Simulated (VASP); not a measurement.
# Ag in VASP: single point with PBEsol

Aim: the single point of Ag with PBEsol.

Program: VASP 6.6.1. These are calculated values, not measurements. Logs are shortened: lines on timing, memory, paths and dates and some standing lists are left out, and cuts for length are marked.

### 1 The cell of the first run

The cell holds a sublattice, 2 atoms: a = 5.573 Å, b = 5.573 Å, c = 6.897 Å, α = 113.83°, β = 113.83°, γ = 90.00°.

### 2 Single point, PBEsol

INCAR reads:

```
SYSTEM = Ag
PREC = Accurate ; ENCUT = 400
EDIFF = 1E-6 ; ISMEAR = 0
SIGMA = 0.1 ; LREAL = .FALSE.
LASPH = .TRUE. ; NELM = 120
ALGO = Normal ; ISIF = 2
LWAVE = .FALSE. ; LCHARG = .TRUE.
GGA = PS ; LELF = .TRUE.
LVHAR = .TRUE. ; NBANDS = 18
GGA_COMPAT = .FALSE.
```

KPOINTS reads:

```
Automatic mesh
0
G
  6 6 6
  0 0 0
```

POSCAR reads:

```
Ag
1.0
    5.5727340000      0.0000000000      0.0000000000
    0.0000000000      5.5727340000      0.0000000000
   -2.7863670000     -2.7863670000      5.6610300000
Ag
2
Direct
    0.5000000000      0.5000000000      0.0000000000
    0.7500000000      0.2500000000      0.5000000000
```

Potentials or basis: VASP PAW PBE potentials, release 64 (Ag).

On the command line:

```
$ cat potpaw_PBE.64/Ag/POTCAR > POTCAR
$ mpirun -np 1 vasp_std > vasp.out
```

OUTCAR:

```text
SYSTEM = Ag
   PREC = Accurate
   ENCUT = 400
   EDIFF = 1E-6
   ISMEAR = 0
   LREAL = .FALSE.
   LASPH = .TRUE.
   NELM = 120
   ISIF = 2
   GGA = PS

 ion  position               nearest neighbor table
   1  0.500  0.500  0.000-
   2  0.750  0.250  0.500-

  LATTYP: Found a body centered tetragonal cell.
 ALAT       =     5.5727340000
 C/A-ratio  =     2.0316885751

  Lattice vectors:

 A1 = (   2.7863670000,  -2.7863670000,  -5.6610300000)
 A2 = (  -2.7863670000,   2.7863670000,  -5.6610300000)
 A3 = (   2.7863670000,   2.7863670000,   5.6610300000)

Analysis of symmetry for initial positions (statically):
=====================================================================
 Subroutine PRICEL returns:
 Original cell was already a primitive cell.

 Routine SETGRP: Setting up the symmetry group for a
 body centered tetragonal supercell.

 Subroutine GETGRP returns: Found 16 space group operations
 (whereof  8 operations were pure point group operations)
 out of a pool of 16 trial point group operations.

The static configuration has the point symmetry D_2d.
 The point group associated with its full space group is D_4h.

Analysis of symmetry for dynamics (positions and initial velocities):
=====================================================================
 Subroutine PRICEL returns:
 Original cell was already a primitive cell.

 Routine SETGRP: Setting up the symmetry group for a
 body centered tetragonal supercell.

 Subroutine GETGRP returns: Found 16 space group operations
 (whereof  8 operations were pure point group operations)
 out of a pool of 16 trial point group operations.

The dynamic configuration has the point symmetry D_2d.
 The point group associated with its full space group is D_4h.

 Subroutine INISYM returns: Found 16 space group operations
 (whereof  8 operations are pure point group operations),
 and found     1 'primitive' translations

----------------------------------------------------------------------------------------

                                     Primitive cell

  volume of cell :     175.8053

  direct lattice vectors                    reciprocal lattice vectors
     5.572734000  0.000000000  0.000000000     0.179445134  0.000000000  0.088323150
     0.000000000  5.572734000  0.000000000     0.000000000  0.179445134  0.088323150
    -2.786367000 -2.786367000  5.661030000     0.000000000  0.000000000  0.176646299

  length of vectors
     5.572734000  5.572734000  6.897459154     0.200003837  0.200003837  0.176646299

  position of ions in fractional coordinates (direct lattice)
     0.500000000  0.500000000  0.000000000
     0.750000000  0.250000000  0.500000000

  ion indices of the primitive-cell ions
   primitive index   ion index
                 1           1
                 2           2

----------------------------------------------------------------------------------------

 KPOINTS: Automatic mesh

Automatic generation of k-mesh.
 Grid dimensions read from file:
 generate k-points for:    6    6    6

 Generating k-lattice:

  Cartesian coordinates                     Fractional coordinates (reciprocal lattice)
     0.029907522  0.000000000  0.014720525     0.166666667  0.000000000  0.000000000
     0.000000000  0.029907522  0.014720525     0.000000000  0.166666667  0.000000000
     0.000000000  0.000000000  0.029441050     0.000000000  0.000000000  0.166666667

  Length of vectors
     0.033333973  0.033333973  0.029441050

  Shift w.r.t. Gamma in fractional coordinates (k-lattice)
     0.000000000  0.000000000  0.000000000

 Subroutine IBZKPT returns following result:
 ===========================================

 Found     30 irreducible k-points:

 Following reciprocal coordinates:
            Coordinates               Weight
  0.000000  0.000000  0.000000      1.000000
  0.166667  0.000000 -0.000000      8.000000
  0.333333  0.000000 -0.000000      8.000000
  0.500000  0.000000  0.000000      4.000000
  0.166667  0.166667 -0.000000      8.000000
  0.333333  0.166667 -0.000000     16.000000
[... 16 lines left out ...]
 -0.333333  0.333333  0.166667      8.000000
  0.500000  0.500000  0.166667      4.000000
 [... further k-points ...]
   k-points           NKPTS =     30   k-points in BZ     NKDIM =     30   number of bands    NBANDS=     18
   number of dos      NEDOS =    301   number of ions     NIONS =      2
   total plane-waves  NPLWV =  62208
   dimension x,y,z NGX =    36 NGY =   36 NGZ =   48
   dimension x,y,z NGXF=    72 NGYF=   72 NGZF=   96
   ions per type =               2
   NGX,Y,Z   is equivalent  to a cutoff of  10.74, 10.74, 11.57 a.u.
   NGXF,Y,Z  is equivalent  to a cutoff of  21.48, 21.48, 23.14 a.u.
 SYSTEM =  Ag
   PREC   = accura    normal or accurate (medium, high low for compatibility)
   ISTART =      0    job   : 0-new  1-cont  2-samecut
   ICHARG =      2    charge: 1-file 2-atom 10-const
   ISPIN  =      1    spin polarized calculation?
   LNONCOLLINEAR =      F non collinear calculations
   LSORBIT =      F    spin-orbit coupling
   LASPH  =      T    aspherical Exc in radial PAW
   ENCUT  =  400.0 eV  29.40 Ry    5.42 a.u.   9.09  9.09 11.25*2*pi/ulx,y,z
   NELM   =    120;   NELMIN=  2; NELMDL= -5     # of ELM steps
   EDIFF  = 0.1E-05   stopping-criterion for ELM
   LREAL  =      F    real-space projection
   EDIFFG = 0.1E-04   stopping-criterion for IOM
   NSW    =      0    number of steps for IOM
   IBRION =     -1    ionic relax: 0-MD 1-quasi-New 2-CG
   NFREE  =      0    steps in history (QN), initial steepest desc. (CG)
   ISIF   =      2    stress and relaxation
   ISYM   =      2    0-nonsym 1-usesym 2-fastsym
   POTIM  = 0.5000    time-step for ionic-motion
   TEBEG  =    0.0;   TEEND  =   0.0 temperature during run
   PSTRESS=    0.0 pullay stress
   NELECT =      22.0000    total number of electrons
   NUPDOWN=      -1.0000    fix difference up-down
   EMIN   =  10.00;   EMAX   =-10.00  energy-range for DOS
   EFERMI =   0.00;   METHOD = LEGACY
   ISMEAR =     0;   SIGMA  =   0.10  broadening in eV -4-tet -1-fermi 0-gaus
   EFERMI_NEDOS =   21; number of points for ismear=-14 and -15
   IALGO  =     38    algorithm
   IMIX   =      4    mixing-type and parameters
     AMIX     =   0.40;   BMIX     =  1.00
     AMIX_MAG =   1.60;   BMIX_MAG =  1.00
  volume/ion in A,a.u.               =      87.90       593.20
  Fermi-wavevector in a.u.,A,eV,Ry     =   0.818851  1.547405  9.122943  0.670517
  Thomas-Fermi vector in A             =   1.929552
   LORBIT       =      0    0 simple, 1 ext, 2 COOP (PROOUT), +10 PAW based schemes
   GGA     = PS    functional components
   LHFCALC =     F    Hartree Fock is set to
   AEXX    =    0.0000 exact exchange contribution
   IVDW    =     0    specifies the selected vdW correction
   LEPSILON=     F    determine dielectric tensor
   LRPA    =     F    only Hartree local field effects (RPA)
 non-spin polarized calculation
 Gauss-broadening in eV      SIGMA  =   0.10
  energy-cutoff  :      400.00
  volume of cell :      175.81
 maximum number of plane-waves:      3214
   NGX = 19   NGY = 19   NGZ = 23

 number of electron      22.0000011 magnetization

 Free energy of the ion-electron system (eV)
  ---------------------------------------------------
  ext. energy  EPLUGINS =         0.00000000
  ---------------------------------------------------
  free energy    TOTEN  =        -1.68438972 eV

  energy without entropy =       -1.68036789  energy(sigma->0) =       -1.68237881

 E-fermi :  -2.1106     XC(G=0):  -4.9060

 val. band max:       -2.3497363247   @ k =  -0.3333   0.5000   0.1667
 cond. band min:      -2.0828885297   @ k =   0.1667   0.0000   0.3333
 fundamental gap:      0.2668477950
 Fermi energy:        -2.1106257685

 k-point     1 :       0.0000    0.0000    0.0000
  band No.  band energies     occupation
      1      -5.2185      2.00000
      2      -5.2185      2.00000
      3      -5.2120      2.00000
      4      -5.1766      2.00000
      5      -5.1650      2.00000
      6      -5.1121      2.00000
[... 10 lines left out ...]
     17       3.3000      0.00000
     18       4.0521      0.00000

 k-point     2 :       0.1667    0.0000   -0.0000
  band No.  band energies     occupation
      1      -5.2305      2.00000
      2      -5.2289      2.00000
      3      -5.2012      2.00000
      4      -5.1624      2.00000
      5      -5.1587      2.00000
      6      -5.1211      2.00000
[... 10 lines left out ...]
     17       3.6458      0.00000
     18       4.3107      0.00000

 k-point     3 :       0.3333    0.0000   -0.0000
  band No.  band energies     occupation
      1      -5.2431      2.00000
      2      -5.2392      2.00000
      3      -5.1883      2.00000
      4      -5.1554      2.00000
      5      -5.1456      2.00000
      6      -5.1398      2.00000
[... 10 lines left out ...]
     17       4.1197      0.00000
     18       4.5081      0.00000

 k-point     4 :       0.5000    0.0000    0.0000
  band No.  band energies     occupation
      1      -5.2484      2.00000
      2      -5.2418      2.00000
      3      -5.1801      2.00000
      4      -5.1566      2.00000
      5      -5.1492      2.00000
      6      -5.1445      2.00000
[... 10 lines left out ...]
     17       4.2842      0.00000
     18       4.9165      0.00000

 k-point     5 :       0.1667    0.1667   -0.0000
  band No.  band energies     occupation
      1      -5.2407      2.00000
      2      -5.2323      2.00000
      3      -5.2103      2.00000
      4      -5.1553      2.00000
      5      -5.1433      2.00000
      6      -5.1383      2.00000
[... 10 lines left out ...]
     17       3.9937      0.00000
     18       4.8695      0.00000

 k-point     6 :       0.3333    0.1667   -0.0000
  band No.  band energies     occupation
      1      -5.2439      2.00000
      2      -5.2390      2.00000
      3      -5.2005      2.00000
      4      -5.1593      2.00000
      5      -5.1550      2.00000
      6      -5.1200      2.00000
[... 10 lines left out ...]
     17       4.3279      0.00000
     18       5.0856      0.00000

 k-point     7 :       0.5000    0.1667    0.0000
  band No.  band energies     occupation
      1      -5.2450      2.00000
      2      -5.2327      2.00000
      3      -5.1890      2.00000
      4      -5.1604      2.00000
      5      -5.1522      2.00000
      6      -5.1229      2.00000
[... 10 lines left out ...]
     17       4.1560      0.00000
     18       4.9795      0.00000

 k-point     8 :      -0.3333    0.1667    0.0000
  band No.  band energies     occupation
      1      -5.2403      2.00000
      2      -5.2241      2.00000
      3      -5.1839      2.00000
      4      -5.1586      2.00000
      5      -5.1392      2.00000
      6      -5.1338      2.00000
[... 10 lines left out ...]
     17       3.6069      0.00000
     18       5.0660      0.00000
[... 229 lines left out ...]
     17       4.4916      0.00000
     18       4.6007      0.00000

 k-point    20 :       0.3333    0.1667    0.1667
  band No.  band energies     occupation
      1      -5.2535      2.00000
      2      -5.2400      2.00000
      3      -5.2167      2.00000
      4      -5.1900      2.00000
      5      -5.1385      2.00000
      6      -5.1037      2.00000
[... 10 lines left out ...]
     17       4.5848      0.00000
     18       4.7509      0.00000

 k-point    21 :       0.5000    0.1667    0.1667
  band No.  band energies     occupation
      1      -5.2482      2.00000
      2      -5.2192      2.00000
      3      -5.2077      2.00000
      4      -5.1661      2.00000
      5      -5.1418      2.00000
      6      -5.1077      2.00000
[... 10 lines left out ...]
     17       3.9876      0.00000
     18       4.9016      0.00000

 k-point    22 :       0.3333    0.3333    0.1667
  band No.  band energies     occupation
      1      -5.2368      2.00000
      2      -5.2368      2.00000
      3      -5.1970      2.00000
      4      -5.1970      2.00000
      5      -5.1271      2.00000
      6      -5.1271      2.00000
[... 10 lines left out ...]
     17       4.9633      0.00000
     18       4.9633      0.00000

 k-point    23 :      -0.3333    0.3333    0.1667
  band No.  band energies     occupation
      1      -5.2309      2.00000
      2      -5.2268      2.00000
      3      -5.1963      2.00000
      4      -5.1549      2.00000
      5      -5.1373      2.00000
      6      -5.1267      2.00000
[... 10 lines left out ...]
     17       3.5955      0.00000
     18       5.2137      0.00000

 k-point    24 :       0.5000    0.5000    0.1667
  band No.  band energies     occupation
      1      -5.2172      2.00000
      2      -5.2172      2.00000
      3      -5.1932      2.00000
      4      -5.1932      2.00000
      5      -5.1232      2.00000
      6      -5.1232      2.00000
[... 10 lines left out ...]
     17       3.7541      0.00000
     18       3.7541      0.00000

 [... further k-points ...]

------------------------ aborting loop because EDIFF is reached ----------------------------------------

  FORCE on cell =-STRESS in cart. coord.  units (eV):
  Direction    XX          YY          ZZ          XY          YZ          ZX
  --------------------------------------------------------------------------------------
  -------------------------------------------------------------------------------------
  Total       -1.7853538     -1.7853538     -3.1742107      0.0000000      0.0000000     -0.0000000
  in kB      -16.2705704    -16.2705704    -28.9277231      0.0000000      0.0000000     -0.0000000
  external PRESSURE =     -20.4896213 kB  Pullay stress =       0.0000000 kB

 VOLUME and BASIS-vectors are now :
 -----------------------------------------------------------------------------
  energy-cutoff  :      400.00
  volume of cell :      175.81
      direct lattice vectors                 reciprocal lattice vectors
     5.572734000  0.000000000  0.000000000     0.179445134  0.000000000  0.088323150
     0.000000000  5.572734000  0.000000000     0.000000000  0.179445134  0.088323150
    -2.786367000 -2.786367000  5.661030000     0.000000000  0.000000000  0.176646299

 POSITION                                       TOTAL-FORCE (eV/Angst)
 -----------------------------------------------------------------------------------
      2.78637      2.78637      0.00000         0.000000     -0.000000      0.000000
      2.78637      0.00000      2.83052        -0.000000      0.000000      0.000000
 -----------------------------------------------------------------------------------
    total drift:                                0.000000     -0.000000      0.000000

  FREE ENERGIE OF THE ION-ELECTRON SYSTEM (eV)
  ---------------------------------------------------
  free  energy   TOTEN  =        -1.6843897206 eV

  energy  without entropy=       -1.6803678945  energy(sigma->0) =       -1.68237881
```

It took 58 s on 1 thread of Intel Xeon 8481C, shared host; peak memory 0.25 GiB.

What came out:

```
Free energy            : -1.6844 eV
Pressure               : -2.0 GPa
Band gap on the k mesh : zero (bands 11 and 12 overlap by 0.63 eV)
```

Caveat: the PAW data sets were made with another functional, which shifts forces and pressure a little.

The gap in the log of VASP goes by the Fermi energy; the results here count the filled bands.